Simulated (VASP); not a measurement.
# NiO (F-43m) in VASP: a series of runs

Aim: see how the results for NiO move with the level of theory and the settings. Levels: HF, PBEsol-based screened hybrid with 25 % exact exchange, HSE06, PBE-based screened hybrid with 25 % exact exchange. Tasks: single point.

Program: VASP 6.6.1. These are calculated values, not measurements. Logs are shortened: lines on timing, memory, paths and dates and some standing lists are left out, and cuts for length are marked.

## 1. The cell of the first run

It takes space group F-43m (No. 216, cubic). The conventional cell has a = 4.124 Å, b = 4.124 Å, c = 4.124 Å, α = 90.00°, β = 90.00°, γ = 90.00°. Ni (site symmetry -43m) has 4 O at 1.79 Å within 2.4 Å. Within 2.4 Å of O (site symmetry -43m) lie 4 Ni at 1.79 Å.

## 2. Single point, HF, collinear spin, ferromagnetic start

File POSCAR:

```
NiO
1.0
    0.0000000000      2.0621708800      2.0621708800
    2.0621708800      0.0000000000      2.0621708800
    2.0621708800      2.0621708800      0.0000000000
Ni O
1 1
Direct
    0.0000000000      0.0000000000      0.0000000000
    0.7500000000      0.7500000000      0.7500000000
```

File INCAR.step1:

```
ALGO = Normal
EDIFF = 1E-5
ENCUT = 520
GGA = PE
ISIF = 2
ISMEAR = -1
ISPIN = 2
KPAR = 2
LASPH = T
LCHARG = F
LMAXMIX = 4
LORBIT = 11
LREAL = F
LWAVE = T
MAGMOM = 1 0
NBANDS = 19
NELM = 150
PREC = Accurate
SIGMA = 0.05
```

File INCAR.step2:

```
AEXX = 1.0
AGGAC = 0.0
ALDAC = 0.0
ALGO = Normal
EDIFF = 1E-6
ENCUT = 520
GGA = PE
ISIF = 2
ISMEAR = -1
ISPIN = 2
ISTART = 1
KPAR = 2
LASPH = T
LCHARG = F
LHFCALC = T
LMAXMIX = 4
LORBIT = 11
LREAL = F
LWAVE = F
MAGMOM = 1 0
NBANDS = 19
NELM = 150
PREC = Accurate
PRECFOCK = Normal
SIGMA = 0.05
```

File KPOINTS:

```
k-points
0
Gamma
  6 6 6
```

Potentials or basis: VASP PAW PBE potentials, release 64 (Ni, O).

Run with:

```
cat potpaw_PBE.64/Ni/POTCAR potpaw_PBE.64/O/POTCAR > POTCAR
cp INCAR.step1 INCAR
mpirun -np 2 vasp_std > vasp.out
cp INCAR.step2 INCAR
mpirun -np 2 vasp_std > vasp.out
```

OUTCAR:

```text
AEXX = 1.0
   EDIFF = 1E-6
   ENCUT = 520
   GGA = PE
   ISIF = 2
   ISMEAR = -1
   ISPIN = 2
   ISTART = 1
   LASPH = T
   LHFCALC = T
   LORBIT = 11
   LREAL = F
   NELM = 150
   PREC = Accurate
   PRECFOCK = Normal

 ion  position               nearest neighbor table
   1  0.000  0.000  0.000-   2 1.79   2 1.79   2 1.79   2 1.79
   2  0.750  0.750  0.750-   1 1.79   1 1.79   1 1.79   1 1.79

  LATTYP: Found a face centered cubic cell.
 ALAT       =     4.1243417600

  Lattice vectors:

 A1 = (   0.0000000000,   2.0621708800,   2.0621708800)
 A2 = (   2.0621708800,   0.0000000000,   2.0621708800)
 A3 = (   2.0621708800,   2.0621708800,   0.0000000000)

Analysis of symmetry for initial positions (statically):
=====================================================================
 Subroutine PRICEL returns:
 Original cell was already a primitive cell.

 Routine SETGRP: Setting up the symmetry group for a
 face centered cubic supercell.

 Subroutine GETGRP returns: Found 24 space group operations
 (whereof 24 operations were pure point group operations)
 out of a pool of 48 trial point group operations.

The static configuration has the point symmetry T_d .

Analysis of symmetry for dynamics (positions and initial velocities):
=====================================================================
 Subroutine PRICEL returns:
 Original cell was already a primitive cell.

 Routine SETGRP: Setting up the symmetry group for a
 face centered cubic supercell.

 Subroutine GETGRP returns: Found 24 space group operations
 (whereof 24 operations were pure point group operations)
 out of a pool of 48 trial point group operations.

The dynamic configuration has the point symmetry T_d .

Analysis of structural, dynamic, and magnetic symmetry:
=====================================================================
 Subroutine PRICEL returns:
 Original cell was already a primitive cell.

 Routine SETGRP: Setting up the symmetry group for a
 face centered cubic supercell.

 Subroutine GETGRP returns: Found 24 space group operations
 (whereof 24 operations were pure point group operations)
 out of a pool of 48 trial point group operations.

The overall configuration has the point symmetry T_d .

 Subroutine INISYM returns: Found 24 space group operations
 (whereof 24 operations are pure point group operations),
 and found     1 'primitive' translations

----------------------------------------------------------------------------------------

                                     Primitive cell

  volume of cell :      17.5390

  direct lattice vectors                    reciprocal lattice vectors
     0.000000000  2.062170880  2.062170880    -0.242462933  0.242462933  0.242462933
     2.062170880  0.000000000  2.062170880     0.242462933 -0.242462933  0.242462933
     2.062170880  2.062170880  0.000000000     0.242462933  0.242462933 -0.242462933

  length of vectors
     2.916350026  2.916350026  2.916350026     0.419958119  0.419958119  0.419958119

  position of ions in fractional coordinates (direct lattice)
     0.000000000  0.000000000  0.000000000
     0.750000000  0.750000000  0.750000000

  ion indices of the primitive-cell ions
   primitive index   ion index
                 1           1
                 2           2

----------------------------------------------------------------------------------------

 KPOINTS: k-points

Automatic generation of k-mesh.
 Grid dimensions read from file:
 generate k-points for:    6    6    6

 Generating k-lattice:

  Cartesian coordinates                     Fractional coordinates (reciprocal lattice)
    -0.040410489  0.040410489  0.040410489     0.166666667  0.000000000  0.000000000
     0.040410489 -0.040410489  0.040410489     0.000000000  0.166666667  0.000000000
     0.040410489  0.040410489 -0.040410489     0.000000000  0.000000000  0.166666667

  Length of vectors
     0.069993020  0.069993020  0.069993020

  Shift w.r.t. Gamma in fractional coordinates (k-lattice)
     0.000000000  0.000000000  0.000000000

 Subroutine IBZKPT returns following result:
 ===========================================

 Found     16 irreducible k-points:

 Following reciprocal coordinates:
            Coordinates               Weight
  0.000000  0.000000  0.000000      1.000000
  0.166667  0.000000  0.000000      8.000000
  0.333333  0.000000  0.000000      8.000000
  0.500000  0.000000  0.000000      4.000000
  0.166667  0.166667  0.000000      6.000000
  0.333333  0.166667  0.000000     24.000000
[... 8 lines left out ...]
 -0.333333  0.333333  0.166667     24.000000
 -0.333333  0.500000  0.166667     12.000000
   k-points           NKPTS =     16   k-points in BZ     NKDIM =    216   number of bands    NBANDS=     19
   number of dos      NEDOS =    301   number of ions     NIONS =      2
   total plane-waves  NPLWV =  13824
   dimension x,y,z NGX =    24 NGY =   24 NGZ =   24
   dimension x,y,z NGXF=    48 NGYF=   48 NGZF=   48
   ions per type =               1   1
   NGX,Y,Z   is equivalent  to a cutoff of  13.68, 13.68, 13.68 a.u.
   NGXF,Y,Z  is equivalent  to a cutoff of  27.36, 27.36, 27.36 a.u.
 SYSTEM =  unknown system
   PREC   = accura    normal or accurate (medium, high low for compatibility)
   ISTART =      1    job   : 0-new  1-cont  2-samecut
   ICHARG =      0    charge: 1-file 2-atom 10-const
   ISPIN  =      2    spin polarized calculation?
   LNONCOLLINEAR =      F non collinear calculations
   LSORBIT =      F    spin-orbit coupling
   LASPH  =      T    aspherical Exc in radial PAW
   ENCUT  =  520.0 eV  38.22 Ry    6.18 a.u.   5.42  5.42  5.42*2*pi/ulx,y,z
   NELM   =    150;   NELMIN=  2; NELMDL=  0     # of ELM steps
   EDIFF  = 0.1E-05   stopping-criterion for ELM
   LREAL  =      F    real-space projection
   EDIFFG = 0.1E-04   stopping-criterion for IOM
   NSW    =      0    number of steps for IOM
   IBRION =     -1    ionic relax: 0-MD 1-quasi-New 2-CG
   NFREE  =      0    steps in history (QN), initial steepest desc. (CG)
   ISIF   =      2    stress and relaxation
   ISYM   =      3    0-nonsym 1-usesym 2-fastsym
   POTIM  = 0.5000    time-step for ionic-motion
   TEBEG  =    0.0;   TEEND  =   0.0 temperature during run
   PSTRESS=    0.0 pullay stress
   NELECT =      16.0000    total number of electrons
   NUPDOWN=      -1.0000    fix difference up-down
   EMIN   =  10.00;   EMAX   =-10.00  energy-range for DOS
   EFERMI =   0.00;   METHOD = LEGACY
   ISMEAR =    -1;   SIGMA  =   0.05  broadening in eV -4-tet -1-fermi 0-gaus
   EFERMI_NEDOS =   21; number of points for ismear=-14 and -15
   IALGO  =     38    algorithm
   IMIX   =      1    mixing-type and parameters
     AMIX     =   0.40;   BMIX     =  1.00
     AMIX_MAG =   1.60;   BMIX_MAG =  1.00
  volume/ion in A,a.u.               =       8.77        59.18
  Fermi-wavevector in a.u.,A,eV,Ry     =   1.587743  3.000399 34.299301  2.520927
  Thomas-Fermi vector in A             =   2.686853
   LORBIT       =     11    0 simple, 1 ext, 2 COOP (PROOUT), +10 PAW based schemes
   GGA     = PE    functional components
   LHFCALC =     T    Hartree Fock is set to
   PRECFOCK=normal    Normal, Fast or Accurate (Low or Medium for compatibility)
   ENCUT4O =  -1.0   cutoff for four orbital integrals eV
   NKREDX  =     1    reduce k-point grid by
   NKREDY  =     1    reduce k-point grid by
   NKREDZ  =     1    reduce k-point grid by
   AEXX    =    1.0000 exact exchange contribution
   HFSCREEN=    0.0000 screening length (either q_TF or 0.3 A-1)
   HFSCREENC=   0.0000 screening length for correlation (either q_TF or 0.3 A-1)
   ENCUTFOCK=  -1.0 apply spherical cutoff to Coloumb kernel
   IVDW    =     0    specifies the selected vdW correction
   LEPSILON=     F    determine dielectric tensor
   LRPA    =     F    only Hartree local field effects (RPA)
 spin polarized calculation
  energy-cutoff  :      520.00
  volume of cell :       17.54
 maximum number of plane-waves:       489
 NGX is ok and might be reduce to    24

 number of electron      15.9999990 magnetization       1.9999746

 Free energy of the ion-electron system (eV)
  ---------------------------------------------------
  ext. energy  EPLUGINS =         0.00000000
  ---------------------------------------------------
  free energy    TOTEN  =       -30.04458790 eV

  energy without entropy =      -30.04458790  energy(sigma->0) =      -30.04458790

 E-fermi :  12.1282     XC(G=0):   0.0000

 val. band max:       10.8945935621   @ k =  -0.1667   0.1667   0.0000
 cond. band min:      16.3109717162   @ k =   0.0000   0.0000   0.0000
 fundamental gap:      5.4163781540
 Fermi energy:        12.1282286894

 spin component 1

 k-point     1 :       0.0000    0.0000    0.0000
  band No.  band energies     occupation
      1     -23.9518      1.00000
      2     -10.8617      1.00000
      3     -10.8617      1.00000
      4     -10.8617      1.00000
      5      -8.0630      1.00000
      6      -8.0630      1.00000
[... 11 lines left out ...]
     18      42.0996      0.00000
     19      42.0996      0.00000

 k-point     2 :       0.1667    0.0000    0.0000
  band No.  band energies     occupation
      1     -23.6760      1.00000
      2     -10.7186      1.00000
      3     -10.7186      1.00000
      4     -10.6883      1.00000
      5      -8.0977      1.00000
      6      -8.0977      1.00000
[... 11 lines left out ...]
     18      46.1197      0.00000
     19      46.1197      0.00000

 k-point     3 :       0.3333    0.0000    0.0000
  band No.  band energies     occupation
      1     -23.1171      1.00000
      2     -10.4486      1.00000
      3     -10.4486      1.00000
      4      -9.8514      1.00000
      5      -8.1204      1.00000
      6      -8.1204      1.00000
[... 257 lines left out ...]
  band No.  band energies     occupation
      1     -22.5904      1.00000
      2     -10.0861      1.00000
      3      -9.9335      1.00000
      4      -8.7562      1.00000
      5      -8.2221      1.00000
      6      -8.0194      1.00000
[... 11 lines left out ...]
     18      48.7306      0.00000
     19      51.0832      0.00000

 k-point    16 :      -0.3333    0.5000    0.1667
  band No.  band energies     occupation
      1     -22.5060      1.00000
      2      -9.9068      1.00000
      3      -9.7967      1.00000
      4      -9.0250      1.00000
      5      -8.1041      1.00000
      6      -8.0883      1.00000
[... 11 lines left out ...]
     18      51.2915      0.00000
     19      51.9227      0.00000
 Fermi energy:        12.1282286894

 spin component 2

 k-point     1 :       0.0000    0.0000    0.0000
  band No.  band energies     occupation
      1     -23.5555      1.00000
      2      -5.3159      1.00000
      3      -5.3159      1.00000
      4      -2.4512      1.00000
      5      -2.4512      1.00000
      6      -2.4512      1.00000
[... 11 lines left out ...]
     18      42.1547      0.00000
     19      42.1547      0.00000

 k-point     2 :       0.1667    0.0000    0.0000
  band No.  band energies     occupation
      1     -23.2014      1.00000
      2      -5.4827      1.00000
      3      -5.4827      1.00000
      4      -3.7311      1.00000
      5      -2.1241      1.00000
      6      -2.1241      1.00000
[... 11 lines left out ...]
     18      46.1709      0.00000
     19      46.1709      0.00000

 k-point     3 :       0.3333    0.0000    0.0000
  band No.  band energies     occupation
      1     -22.4543      1.00000
      2      -5.8103      1.00000
      3      -5.8103      1.00000
      4      -5.3765      1.00000
      5      -1.4061      1.00000
      6      -1.4061      1.00000
[... 258 lines left out ...]
      1     -21.7309      1.00000
      2      -7.1246      1.00000
      3      -5.8886      1.00000
      4      -3.7651      1.00000
      5      -1.5825      1.00000
      6      -1.1345      1.00000
[... 11 lines left out ...]
     18      48.6198      0.00000
     19      51.8392      0.00000

 k-point    16 :      -0.3333    0.5000    0.1667
  band No.  band energies     occupation
      1     -21.6185      1.00000
      2      -7.6259      1.00000
      3      -5.5934      1.00000
      4      -2.3512      1.00000
      5      -2.2736      1.00000
      6      -1.2301      1.00000
[... 11 lines left out ...]
     18      51.3463      0.00000
     19      52.2611      0.00000

------------------------ aborting loop because EDIFF is reached ----------------------------------------

  FORCE on cell =-STRESS in cart. coord.  units (eV):
  Direction    XX          YY          ZZ          XY          YZ          ZX
  --------------------------------------------------------------------------------------
  -------------------------------------------------------------------------------------
  Total        8.6966566      8.6966566      8.6966566      0.0000000      0.0000000      0.0000000
  in kB      794.4360751    794.4360751    794.4360751      0.0000000      0.0000000      0.0000000
  external PRESSURE =     794.4360751 kB  Pullay stress =       0.0000000 kB

 VOLUME and BASIS-vectors are now :
 -----------------------------------------------------------------------------
  energy-cutoff  :      520.00
  volume of cell :       17.54
      direct lattice vectors                 reciprocal lattice vectors
     0.000000000  2.062170880  2.062170880    -0.242462933  0.242462933  0.242462933
     2.062170880  0.000000000  2.062170880     0.242462933 -0.242462933  0.242462933
     2.062170880  2.062170880  0.000000000     0.242462933  0.242462933 -0.242462933

 POSITION                                       TOTAL-FORCE (eV/Angst)
 -----------------------------------------------------------------------------------
      0.00000      0.00000      0.00000         0.000000      0.000000      0.000000
      3.09326      3.09326      3.09326        -0.000000     -0.000000     -0.000000
 -----------------------------------------------------------------------------------
    total drift:                               -0.000009     -0.000004     -0.000004

  FREE ENERGIE OF THE ION-ELECTRON SYSTEM (eV)
  ---------------------------------------------------
  free  energy   TOTEN  =       -30.0445878961 eV

  energy  without entropy=      -30.0445878961  energy(sigma->0) =      -30.04458790

 total charge

# of ion       s       p       d       tot
------------------------------------------
    1        0.524   0.905   8.057   9.485
    2        1.589   3.815   0.000   5.404
--------------------------------------------------
tot          2.113   4.719   8.057  14.888

 magnetization (x)

# of ion       s       p       d       tot
------------------------------------------
    1       -0.025  -0.041   2.152   2.086
    2        0.005   0.114   0.000   0.119
--------------------------------------------------
tot         -0.021   0.073   2.152   2.205
```

Wall time 26 min (2 MPI ranks of AMD EPYC 9R45 (Zen 5), shared host); peak memory 0.14 GiB.

Results:

```yaml
Free_energy: -30.0446 eV
Pressure: 79.4 GPa
Band_gap_on_the_k_mesh: 5.42 eV (least direct gap 7.53 eV)
Net_moment: 2.00 μB per cell
Site_moments: Ni +2.09; O +0.12 μB
Valence_electrons_inside_the_program's_atomic_spheres: Ni 9.48; O 5.40
```

Caveat: the k points lie up to 0.44 Å⁻¹ apart; the PAW data sets were made with another functional, which shifts forces and pressure a little; a cell with one magnetic atom can't hold antiferromagnetic order, which such compounds often take.

## 3. Single point, PBEsol-based screened hybrid with 25 % exact exchange, collinear spin, ferromagnetic start

This run uses another cell than the first one, of 10.63 Å³/atom.

File POSCAR:

```
NiO
1.0
    0.0000000000      2.1984615395      2.1984615395
    2.1984615395      0.0000000000      2.1984615395
    2.1984615395      2.1984615395      0.0000000000
Ni O
1 1
Direct
    0.0000000000      0.0000000000      0.0000000000
    0.7500000000      0.7500000000      0.7500000000
```

File INCAR.step1:

```
PREC = Accurate
ENCUT = 520
EDIFF = 1E-5
ISMEAR = -1
SIGMA = 0.05
LREAL = F
LASPH = T
NELM = 150
ALGO = Normal
ISIF = 2
LWAVE = T
LCHARG = F
ISPIN = 2
MAGMOM = 1 0
LORBIT = 11
LMAXMIX = 4
GGA = PE
NBANDS = 19
KPAR = 2
```

File INCAR.step2:

```
PREC = Accurate
ENCUT = 520
EDIFF = 1E-6
ISMEAR = -1
SIGMA = 0.05
LREAL = F
LASPH = T
NELM = 150
ALGO = Normal
ISIF = 2
LWAVE = F
LCHARG = F
ISPIN = 2
MAGMOM = 1 0
LORBIT = 11
LMAXMIX = 4
GGA = PS
LHFCALC = T
AEXX = 0.25
HFSCREEN = 0.207
PRECFOCK = Normal
ISTART = 1
NBANDS = 19
KPAR = 2
```

File KPOINTS:

```
Automatic mesh
0
Gamma
  6 6 6
```

Potentials or basis: VASP PAW PBE potentials, release 64 (Ni, O).

Run with:

```
cat potpaw_PBE.64/Ni/POTCAR potpaw_PBE.64/O/POTCAR > POTCAR
cp INCAR.step1 INCAR
mpirun -np 2 vasp_std > vasp.out
cp INCAR.step2 INCAR
mpirun -np 2 vasp_std > vasp.out
```

Wall time 16 min (2 MPI ranks of AMD EPYC 9R45 (Zen 5), shared host); peak memory 0.23 GiB.

The run converged. Its results:

```yaml
Free_energy: -15.7203 eV
Pressure: 0.6 GPa
Band_gap_on_the_k_mesh: zero (filled and empty bands overlap)
Net_moment: 2.00 μB per cell
Site_moments: Ni +1.64; O +0.35 μB
Valence_electrons_inside_the_program's_atomic_spheres: Ni 9.20; O 5.04
```

Levels at points of the mesh, in eV from the Fermi level:
Spin up:
```tsv
k point	band 5	band 6	band 7	band 8	band 9	band 10	band 11	band 12	band 13	band 14
(0.00, 0.00, 0.00)	-5.80	-5.80	-2.19	-2.19	-2.19	0.46	14.92	14.92	14.92	21.37
(0.50, 0.00, 0.00)	-6.07	-5.78	-5.78	-3.16	-3.16	6.19	7.78	14.31	14.31	18.58
(0.50, 0.50, 0.00)	-6.61	-5.51	-4.87	-4.87	-4.68	5.22	11.02	11.38	15.62	15.62
```
Spin down:
```
           k point  band 3  band 4  band 5  band 6  band 7  band 8  band 9  band 10  band 11  band 12
(0.00, 0.00, 0.00)   -6.89   -6.89   -4.40   -4.40    0.57    2.47    2.47     2.47    15.14    15.14
(0.50, 0.00, 0.00)   -6.84   -6.84   -3.83   -3.83   -1.13    1.15    1.15     6.43     8.45    14.62
(0.50, 0.50, 0.00)   -6.23   -6.23   -4.07   -3.27   -2.43   -0.04   -0.04     6.17    11.35    12.01
```

Caveat: the k points lie up to 0.41 Å⁻¹ apart, too coarse for converged energies and pressures of a metal; the PAW data sets were made with another functional, which shifts forces and pressure a little; a cell with one magnetic atom can't hold antiferromagnetic order, which such compounds often take.

[end of part 1 of 2]

The gap in the log of VASP goes by the Fermi energy; the results here count the filled bands.